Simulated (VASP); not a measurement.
# GaSb in VASP: notebook

GaSb is run at these levels: PBE+D3(BJ); tasks: single point.

All numbers are computed with VASP 6.6.1; they aren't measurements. Logs are shortened: lines on timing, memory, paths and dates and some standing lists are left out, and cuts for length are marked.

**1. The cell of the first run**

The cell holds a slab with vacuum, 4 atoms: a = 4.349 Å, b = 4.349 Å, c = 18.910 Å, α = 90.00°, β = 90.00°, γ = 120.00°.

**2. Single point, PBE+D3(BJ) (layers slid over each other)**

The input, INCAR:

```
ALGO = Normal
DIPOL = 0.5 0.5 0.390
EDIFF = 1E-6
ENCUT = 400
GGA = PE
GGA_COMPAT = False
IDIPOL = 3
ISIF = 2
ISMEAR = 0
IVDW = 12
LASPH = True
LCHARG = False
LDIPOL = True
LREAL = False
LWAVE = False
NBANDS = 26
NELM = 120
NELMDL = -8
PREC = Accurate
SIGMA = 0.05
```

The input, KPOINTS:

```
k-points
0
Gamma
  6 6 1
```

The input, POSCAR:

```
GaSb
1.0
    4.3491655765      0.0000000000      0.0000000000
   -2.1745827882      3.7664878745      0.0000000000
    0.0000000000      0.0000000000     18.9102903910
Ga Sb
2 2
Direct
    0.3333333333      0.6666666667      0.2752546411
    0.0000000000      1.8888888889      0.5425770932
    0.6666666667      0.3333333333      0.2379656741
    0.3333333333      1.5555555556      0.5052881261
```

Potentials or basis: VASP PAW PBE potentials, release 64 (Ga_d, Sb).

The run is started by

```sh
$ cat potpaw_PBE.64/Ga_d/POTCAR potpaw_PBE.64/Sb/POTCAR > POTCAR
$ mpirun -np 1 vasp_std > vasp.out
```

OUTCAR:

```text
EDIFF = 1E-6
   ENCUT = 400
   GGA = PE
   ISIF = 2
   ISMEAR = 0
   IVDW = 12
   LASPH = True
   LREAL = False
   NELM = 120
   NELMDL = -8
   PREC = Accurate
 IVDW          = 12

 ion  position               nearest neighbor table
   1  0.333  0.667  0.275-   3 2.61   3 2.61   3 2.61
   2  0.000  0.889  0.543-   4 2.61   4 2.61   4 2.61
   3  0.667  0.333  0.238-   1 2.61   1 2.61   1 2.61
   4  0.333  0.556  0.505-   2 2.61   2 2.61   2 2.61

  LATTYP: Found a hexagonal cell.
 ALAT       =     4.3491655765
 C/A-ratio  =     4.3480272384

  Lattice vectors:

 A1 = (   4.3491655765,   0.0000000000,   0.0000000000)
 A2 = (  -2.1745827882,   3.7664878745,   0.0000000000)
 A3 = (   0.0000000000,   0.0000000000,  18.9102903910)

Analysis of symmetry for initial positions (statically):
=====================================================================
 Subroutine PRICEL returns:
 Original cell was already a primitive cell.

 Routine SETGRP: Setting up the symmetry group for a
 hexagonal supercell.

 Subroutine GETGRP returns: Found  1 space group operations
 (whereof  1 operations were pure point group operations)
 out of a pool of 24 trial point group operations.

The static configuration has the point symmetry C_1 .

Analysis of symmetry for dynamics (positions and initial velocities):
=====================================================================
 Subroutine PRICEL returns:
 Original cell was already a primitive cell.

 Routine SETGRP: Setting up the symmetry group for a
 hexagonal supercell.

 Subroutine GETGRP returns: Found  1 space group operations
 (whereof  1 operations were pure point group operations)
 out of a pool of 24 trial point group operations.

The dynamic configuration has the point symmetry C_1 .

 Subroutine INISYM returns: Found  1 space group operations
 (whereof  1 operations are pure point group operations),
 and found     1 'primitive' translations

----------------------------------------------------------------------------------------

                                     Primitive cell

  volume of cell :     309.7710

  direct lattice vectors                    reciprocal lattice vectors
     4.349165576  0.000000000  0.000000000     0.229929163  0.132749664  0.000000000
    -2.174582788  3.766487875  0.000000000     0.000000000  0.265499328  0.000000000
     0.000000000  0.000000000 18.910290391     0.000000000  0.000000000  0.052881261

  length of vectors
     4.349165576  4.349165576 18.910290391     0.265499328  0.265499328  0.052881261

  position of ions in fractional coordinates (direct lattice)
     0.333333333  0.666666667  0.275254641
     0.000000000  0.888888889  0.542577093
     0.666666667  0.333333333  0.237965674
     0.333333333  0.555555556  0.505288126

  ion indices of the primitive-cell ions
   primitive index   ion index
                 1           1
                 2           2
                 3           3
                 4           4

----------------------------------------------------------------------------------------

 KPOINTS: k-points

Automatic generation of k-mesh.
 Grid dimensions read from file:
 generate k-points for:    6    6    1

 Generating k-lattice:

  Cartesian coordinates                     Fractional coordinates (reciprocal lattice)
     0.038321527  0.022124944  0.000000000     0.166666667  0.000000000  0.000000000
     0.000000000  0.044249888  0.000000000     0.000000000  0.166666667  0.000000000
     0.000000000  0.000000000  0.052881261     0.000000000  0.000000000  1.000000000

  Length of vectors
     0.044249888  0.044249888  0.052881261

  Shift w.r.t. Gamma in fractional coordinates (k-lattice)
     0.000000000  0.000000000  0.000000000

 Subroutine IBZKPT returns following result:
 ===========================================

 Found     20 irreducible k-points:

 Following reciprocal coordinates:
            Coordinates               Weight
  0.000000  0.000000  0.000000      1.000000
  0.166667 -0.000000  0.000000      2.000000
  0.000000  0.166667  0.000000      2.000000
 -0.166667  0.166667  0.000000      2.000000
  0.333333  0.000000  0.000000      2.000000
  0.000000  0.333333  0.000000      2.000000
[... 12 lines left out ...]
  0.500000 -0.166667  0.000000      2.000000
  0.333333  0.333333  0.000000      2.000000
   k-points           NKPTS =     20   k-points in BZ     NKDIM =     20   number of bands    NBANDS=     26
   number of dos      NEDOS =    301   number of ions     NIONS =      4
   total plane-waves  NPLWV =  98784
   dimension x,y,z NGX =    28 NGY =   28 NGZ =  126
   dimension x,y,z NGXF=    56 NGYF=   56 NGZF=  252
   ions per type =               2   2
   NGX,Y,Z   is equivalent  to a cutoff of  10.70, 10.70, 11.08 a.u.
   NGXF,Y,Z  is equivalent  to a cutoff of  21.41, 21.41, 22.15 a.u.
 SYSTEM =  unknown system
   PREC   = accura    normal or accurate (medium, high low for compatibility)
   ISTART =      0    job   : 0-new  1-cont  2-samecut
   ICHARG =      2    charge: 1-file 2-atom 10-const
   ISPIN  =      1    spin polarized calculation?
   LNONCOLLINEAR =      F non collinear calculations
   LSORBIT =      F    spin-orbit coupling
   LASPH  =      T    aspherical Exc in radial PAW
   ENCUT  =  400.0 eV  29.40 Ry    5.42 a.u.   7.09  7.09 30.84*2*pi/ulx,y,z
   NELM   =    120;   NELMIN=  2; NELMDL= -8     # of ELM steps
   EDIFF  = 0.1E-05   stopping-criterion for ELM
   LREAL  =      F    real-space projection
   EDIFFG = 0.1E-04   stopping-criterion for IOM
   NSW    =      0    number of steps for IOM
   IBRION =     -1    ionic relax: 0-MD 1-quasi-New 2-CG
   NFREE  =      0    steps in history (QN), initial steepest desc. (CG)
   ISIF   =      2    stress and relaxation
   ISYM   =      2    0-nonsym 1-usesym 2-fastsym
   POTIM  = 0.5000    time-step for ionic-motion
   TEBEG  =    0.0;   TEEND  =   0.0 temperature during run
   PSTRESS=    0.0 pullay stress
   NELECT =      36.0000    total number of electrons
   NUPDOWN=      -1.0000    fix difference up-down
   EMIN   =  10.00;   EMAX   =-10.00  energy-range for DOS
   EFERMI =   0.00;   METHOD = LEGACY
   ISMEAR =     0;   SIGMA  =   0.05  broadening in eV -4-tet -1-fermi 0-gaus
   EFERMI_NEDOS =   21; number of points for ismear=-14 and -15
   IALGO  =     38    algorithm
   IMIX   =      4    mixing-type and parameters
     AMIX     =   0.40;   BMIX     =  1.00
     AMIX_MAG =   1.60;   BMIX_MAG =  1.00
  volume/ion in A,a.u.               =      77.44       522.61
  Fermi-wavevector in a.u.,A,eV,Ry     =   0.798906  1.509713  8.683919  0.638250
  Thomas-Fermi vector in A             =   1.905907
   LORBIT       =      0    0 simple, 1 ext, 2 COOP (PROOUT), +10 PAW based schemes
   GGA     = PE    functional components
   LHFCALC =     F    Hartree Fock is set to
   AEXX    =    0.0000 exact exchange contribution
   IVDW    =    12    specifies the selected vdW correction
   LEPSILON=     F    determine dielectric tensor
   LRPA    =     F    only Hartree local field effects (RPA)
 non-spin polarized calculation
 Gauss-broadening in eV      SIGMA  =   0.05
  energy-cutoff  :      400.00
  volume of cell :      309.77
 maximum number of plane-waves:      5661
   NGX = 15   NGY = 15   NGZ = 61

 number of electron      36.0000011 magnetization

 dipolmoment           0.000000      0.000000     -0.103742 electrons x Angstroem

 Free energy of the ion-electron system (eV)
  ---------------------------------------------------
  ext. energy  EPLUGINS =         0.00000000
  ---------------------------------------------------
  free energy    TOTEN  =       -13.20458381 eV

  energy without entropy =      -13.20458336  energy(sigma->0) =      -13.20458359

 E-fermi :  -1.0438     XC(G=0):  -4.3050

 val. band max:       -1.1921958031   @ k =   0.0000   0.0000   0.0000
 cond. band min:      -0.9007959238   @ k =   0.0000   0.0000   0.0000
 fundamental gap:      0.2913998793
 Fermi energy:        -1.0438212486

 k-point     1 :       0.0000    0.0000    0.0000
  band No.  band energies     occupation
      1     -16.4109      2.00000
      2     -16.3560      2.00000
      3     -16.3559      2.00000
      4     -16.2919      2.00000
      5     -16.2915      2.00000
      6     -15.7719      2.00000
[... 18 lines left out ...]
     25       3.0186      0.00000
     26       3.0218      0.00000

 k-point     2 :       0.1667   -0.0000    0.0000
  band No.  band energies     occupation
      1     -16.4065      2.00000
      2     -16.3599      2.00000
      3     -16.3561      2.00000
      4     -16.2942      2.00000
      5     -16.2874      2.00000
      6     -15.7676      2.00000
[... 18 lines left out ...]
     25       3.2632      0.00000
     26       3.3394      0.00000

 k-point     3 :       0.0000    0.1667    0.0000
  band No.  band energies     occupation
      1     -16.4065      2.00000
      2     -16.3599      2.00000
      3     -16.3561      2.00000
      4     -16.2943      2.00000
      5     -16.2873      2.00000
      6     -15.7676      2.00000
[... 18 lines left out ...]
     25       3.2641      0.00000
     26       3.3363      0.00000

 k-point     4 :      -0.1667    0.1667    0.0000
  band No.  band energies     occupation
      1     -16.4065      2.00000
      2     -16.3599      2.00000
      3     -16.3561      2.00000
      4     -16.2939      2.00000
      5     -16.2876      2.00000
      6     -15.7675      2.00000
[... 18 lines left out ...]
     25       3.2607      0.00000
     26       3.3446      0.00000
[... 380 lines left out ...]
      1     -16.3904      2.00000
      2     -16.3731      2.00000
      3     -16.3577      2.00000
      4     -16.3011      2.00000
      5     -16.2755      2.00000
      6     -15.7519      2.00000
[... 18 lines left out ...]
     25       4.1674      0.00000
     26       4.9230      0.00000

 k-point    19 :       0.5000   -0.1667    0.0000
  band No.  band energies     occupation
      1     -16.3906      2.00000
      2     -16.3730      2.00000
      3     -16.3578      2.00000
      4     -16.3009      2.00000
      5     -16.2756      2.00000
      6     -15.7519      2.00000
[... 18 lines left out ...]
     25       4.1933      0.00000
     26       4.9103      0.00000

 k-point    20 :       0.3333    0.3333    0.0000
  band No.  band energies     occupation
      1     -16.3837      2.00000
      2     -16.3782      2.00000
      3     -16.3590      2.00000
      4     -16.3013      2.00000
      5     -16.2747      2.00000
      6     -15.7447      2.00000
[... 18 lines left out ...]
     25       4.7235      0.00000
     26       4.9445      0.00000

------------------------ aborting loop because EDIFF is reached ----------------------------------------

 vacuum level on the upper side and lower side of the slab       (xc-potential included)        -0.562         0.489

 Edisp (eV)   -0.70466

 E8    (eV) :    -0.3368

  FORCE on cell =-STRESS in cart. coord.  units (eV):
  Direction    XX          YY          ZZ          XY          YZ          ZX
  --------------------------------------------------------------------------------------
  -------------------------------------------------------------------------------------
  Total      -0.09269    -0.11427    -0.87712    -0.00094     0.05515    -0.03843
  in kB      -0.47939    -0.59103    -4.53658    -0.00489     0.28525    -0.19875
  external pressure =       -1.87 kB  Pullay stress =        0.00 kB

 VOLUME and BASIS-vectors are now :
 -----------------------------------------------------------------------------
  energy-cutoff  :      400.00
  volume of cell :      309.77
      direct lattice vectors                 reciprocal lattice vectors
     4.349165576  0.000000000  0.000000000     0.229929163  0.132749664  0.000000000
    -2.174582788  3.766487875  0.000000000     0.000000000  0.265499328  0.000000000
     0.000000000  0.000000000 18.910290391     0.000000000  0.000000000  0.052881261

 POSITION                                       TOTAL-FORCE (eV/Angst)
 -----------------------------------------------------------------------------------
     -0.00000      2.51099      5.20515         0.002085     -0.005736      0.149538
     -1.93296      3.34799     10.26029         0.004334     -0.005705     -0.007621
      2.17458      1.25550      4.50000         0.006993     -0.007832      0.019984
      0.24162      2.09249      9.55515        -0.013412      0.019274     -0.161901
 -----------------------------------------------------------------------------------
    total drift:                               -0.000749      0.001468     -0.002584

  FREE ENERGIE OF THE ION-ELECTRON SYSTEM (eV)
  ---------------------------------------------------
  free  energy   TOTEN  =       -13.9092401004 eV

  energy  without entropy=      -13.9092396544  energy(sigma->0) =      -13.90923988

 vacuum level on the upper side and lower side of the slab         2.793         3.936
```

It took 2.8 min on 1 thread of Intel Xeon Platinum 8488C (Sapphire Rapids), shared host; peak memory 0.33 GiB.

Results:

```
Free energy                : -13.9092 eV
Largest force              : 0.164 eV/Å
Band gap on the k mesh     : 0.29 eV
Dispersion energy per atom : -0.176 eV
```

Forces on the atoms (eV/Å):
```
Ga   0.002 -0.006  0.150
Ga   0.004 -0.006 -0.008
Sb   0.007 -0.008  0.020
Sb  -0.013  0.019 -0.162
```

Levels at points of the mesh, in eV from the valence-band top:
```csv
k point,band 15,band 16,band 17,band 18,band 19,band 20,band 21,band 22
"(0.00, 0.00, 0.00)",-0.64,-0.64,0.00,0.00,0.29,0.92,2.19,3.52
"(0.50, 0.00, 0.00)",-1.98,-1.34,-1.28,-0.59,0.66,1.31,1.66,2.32
"(0.00, 0.50, 0.00)",-1.98,-1.34,-1.30,-0.56,0.67,1.28,1.66,2.31
"(0.50, 0.50, 0.00)",-1.98,-1.34,-1.26,-0.62,0.63,1.34,1.66,2.34
```

Caveat: the cell differs from its parent crystal (layers slid over each other); semilocal functionals underestimate gaps, and a narrow one can read as zero; spin-orbit coupling is left out, which moves the levels of the heavy elements.

**3. Single point, PBE+D3(BJ) (layers slid over each other)**

The input, INCAR:

```
PREC = Accurate
ENCUT = 400
EDIFF = 1E-6
ISMEAR = 0
SIGMA = 0.05
LREAL = F
LASPH = T
NELM = 120
ALGO = Normal
ISIF = 2
LWAVE = F
LCHARG = F
LDIPOL = T
IDIPOL = 3
DIPOL = 0.5 0.5 0.390
GGA = PE
IVDW = 12
NBANDS = 26
GGA_COMPAT = F
NELMDL = -8
```

The input, KPOINTS:

```
Automatic mesh
0
Gamma
  6 6 1
```

The input, POSCAR:

```
GaSb
1.0
    4.3491655765      0.0000000000      0.0000000000
   -2.1745827882      3.7664878745      0.0000000000
    0.0000000000      0.0000000000     18.9102903910
Ga Sb
2 2
Direct
    0.3333333333      0.6666666667      0.2752546411
    0.2222222222      1.6666666667      0.5425770932
    0.6666666667      0.3333333333      0.2379656741
    0.5555555556      1.3333333333      0.5052881261
```

Potentials or basis: VASP PAW PBE potentials, release 64 (Ga_d, Sb).

The run is started by

```sh
$ cat potpaw_PBE.64/Ga_d/POTCAR potpaw_PBE.64/Sb/POTCAR > POTCAR
$ mpirun -np 1 vasp_std > vasp.out
```

Run time: 2.8 min. Hardware: 1 thread of Intel Xeon Platinum 8488C (Sapphire Rapids), shared host; peak memory 0.34 GiB.

The run converged. Its results:

- Free energy: -13.8698 eV
- Largest force: 0.102 eV/Å
- Band gap on the k mesh: 0.40 eV (least direct gap 0.44 eV)
- Dispersion energy per atom: -0.177 eV

Forces in eV/Å, atoms in the order of the input:
```
Ga  -0.002 -0.001  0.078
Ga   0.007 -0.002  0.019
Sb   0.017 -0.001  0.002
Sb  -0.022  0.004 -0.100
```

Levels at points of the mesh, in eV from the valence-band top:
| k point | band 14 | band 15 | band 16 | band 17 | band 18 | band 19 | band 20 | band 21 | band 22 | band 23 |
| --- | --- | --- | --- | --- | --- | --- | --- | --- | --- | --- |
| (0.00, 0.00, 0.00) | -2.47 | -0.52 | -0.52 | -0.04 | -0.04 | 0.40 | 0.88 | 2.33 | 3.49 | 3.70 |
| (0.50, 0.00, 0.00) | -5.78 | -1.85 | -1.38 | -1.19 | -0.56 | 0.75 | 1.22 | 1.80 | 2.27 | 5.20 |
| (0.00, 0.50, 0.00) | -5.78 | -1.85 | -1.38 | -1.19 | -0.55 | 0.70 | 1.26 | 1.80 | 2.27 | 5.12 |
| (0.50, 0.50, 0.00) | -5.78 | -1.85 | -1.38 | -1.17 | -0.56 | 0.65 | 1.30 | 1.80 | 2.28 | 5.05 |

Caveat: the cell differs from its parent crystal (layers slid over each other); semilocal functionals underestimate gaps, and a narrow one can read as zero; spin-orbit coupling is left out, which moves the levels of the heavy elements.
